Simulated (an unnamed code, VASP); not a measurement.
# One calculation of Os, two programs

```xyz
4
Lattice="2.8559 0.0000 0.0000 -1.4280 2.4733 0.0000 0.0000 0.0000 9.1561" Properties=species:S:1:pos:R:3 pbc="T T T"
Os   -1.4280    2.4733    0.0000
Os    1.4280    2.4733    4.5781
Os    0.0000    1.6489    2.2890
Os    1.4280    0.8244    6.8671
```

Alike in both runs: task single point; functional BLYP; k mesh 15 × 15 × 4; occupations fermi-dirac, width 0.1 eV; no spin polarisation.

|  | VASP | unnamed code |
| --- | --- | --- |
| version | VASP 6.6.1 | unnamed code |
| potentials or method | VASP PAW PBE potentials, release 64 (Os) | plane waves (420 eV) with PAW, scalar-relativistic |
| plane-wave cutoff (eV) | 520 | 420 |
| valence electrons in the cell | 32 | 64 |

```tsv
	VASP	unnamed code	unnamed code less VASP
pressure (GPa)	-20.0	-21.7	-1.65
traceless stress, the component that is largest in VASP (GPa)	0.15	0.09	-0.061
```

VASP's potentials were made for PBE, not for BLYP. With one functional, cell and mesh, what is left measures potentials, basis and numerics. VASP's potentials hold 32 valence electrons a cell and the unnamed code's 64, so a difference there can come from the potentials and not from the codes.

Spin-orbit coupling is off throughout.

How long it took:

- unnamed code: 3.1 s of wall time on 2 threads of an Arm Neoverse V2.

Each time is that of a single run on a shared host, so it is rough. A run may also have computed things that aren't shown. The unnamed code was a development build. These times show the scale of the cost.
